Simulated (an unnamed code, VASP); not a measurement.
One calculation of AlV2C, two programs

The input POSCAR:

```
AlV2C
1.0
    2.8875990726      0.0000000000      0.0000000000
   -1.4437995363      2.5007341528      0.0000000000
    0.0000000000      0.0000000000     13.1048231100
Al V C
2 4 2
Direct
    0.3333333300      0.6666666700      0.2500000000
    0.6666666700      0.3333333300      0.7500000000
    0.3333333300      0.6666666700      0.5863842200
    0.6666666700      0.3333333300      0.4136157800
    0.6666666700      0.3333333300      0.0863842200
    0.3333333300      0.6666666700      0.9136157800
    0.0000000000      0.0000000000      0.0000000000
    0.0000000000      0.0000000000      0.5000000000
```

INCAR.step1

```
SYSTEM = AlV2C
  PREC = Accurate
  ENCUT = 520
  ISMEAR = 0
  SIGMA = 0.05
  LREAL = .False.
  LASPH = .True.
  NELM = 60
  NBANDS = 43
  GGA = PE
  ALGO = Normal
  EDIFF = 1E-4
  LWAVE = .True.
  LCHARG = .False.
```

File INCAR.step2:

```
SYSTEM = AlV2C
  PREC = Accurate
  ENCUT = 520
  EDIFF = 1E-6
  ISMEAR = 0
  SIGMA = 0.05
  LREAL = .False.
  LASPH = .True.
  NELM = 60
  ALGO = Normal
  ISIF = 2
  LWAVE = .False.
  LCHARG = .False.
  METAGGA = R2SCAN
  LMIXTAU = .True.
  NBANDS = 43
  ISTART = 1
```

Contents of KPOINTS:

```
regular mesh
0
Gamma
  15 15 4
  0 0 0
```

Input for the unnamed code:

```yaml
crystal:
  lattice:
    - [2.8875990726, 0.0, 0.0]
    - [-1.4437995363, 2.5007341528, 0.0]
    - [0.0, 0.0, 13.10482311]
  atoms:
    - { symbol: Al, position: [0.33333333, 0.66666667, 0.25] }
    - { symbol: Al, position: [0.66666667, 0.33333333, 0.75] }
    - { symbol: V, position: [0.33333333, 0.66666667, 0.58638422] }
    - { symbol: V, position: [0.66666667, 0.33333333, 0.41361578] }
    - { symbol: V, position: [0.66666667, 0.33333333, 0.08638422] }
    - { symbol: V, position: [0.33333333, 0.66666667, 0.91361578] }
    - { symbol: C, position: [0.0, 0.0, 0.0] }
    - { symbol: C, position: [0.0, 0.0, 0.5] }
basis:
  ecutwfc: 500
  fft_grid_basis: typed
kpoints:
  mp_grid: { grid: [15, 15, 4] }
hamiltonian:
  xc: r2scan
scf:
  occupations: { method: gaussian, width: 0.05 }
output:
  forces: true
  stress: true
  eigenvalues: true
  bader: true
  write_density: true
  volumetric_format: npy
  elf: true
```

Alike in both runs: task single point; functional r2SCAN; k mesh 15 × 15 × 4; occupations gaussian, width 0.05 eV; no spin polarisation.

```csv
,VASP,unnamed code
version,VASP 6.6.1,unnamed code
potentials or method,"VASP PAW PBE potentials, release 64 (Al, V_sv, C)","scalar-relativistic, plane waves, PAW"
plane-wave cutoff (eV),520,500
valence electrons in the cell,66,66
```

|  | VASP | unnamed code | unnamed code less VASP |
| --- | --- | --- | --- |
| gap on the k mesh at the Fermi level (eV) | none | none | - |
| pressure (GPa) | -0.3 | -0.8 | -0.50 |
| traceless stress, the component that is largest in VASP (GPa) | 0.26 | 0.26 | +0.001 |
| rms of the force components (eV/Å) | 0.054 | 0.099 | +0.0444 |

VASP's potentials were made for PBE, not for r2SCAN. Atom by atom the forces differ by 0.044 eV/Å (rms over components). A gap of «none» marks a metal or a gap that the smearing closes.

Run times:

- unnamed code: 87 s of wall time on 2 threads of an Arm Neoverse N1, started by `dft run input.yaml --threads 2 --pin off --max-ram 4096MiB --backend cpu --events-out ev --progress --plain --runs-dir out`.

Each run was timed once on a host shared with other jobs, which can slow it. A time includes anything else that the run computed. The unnamed code was a development build.
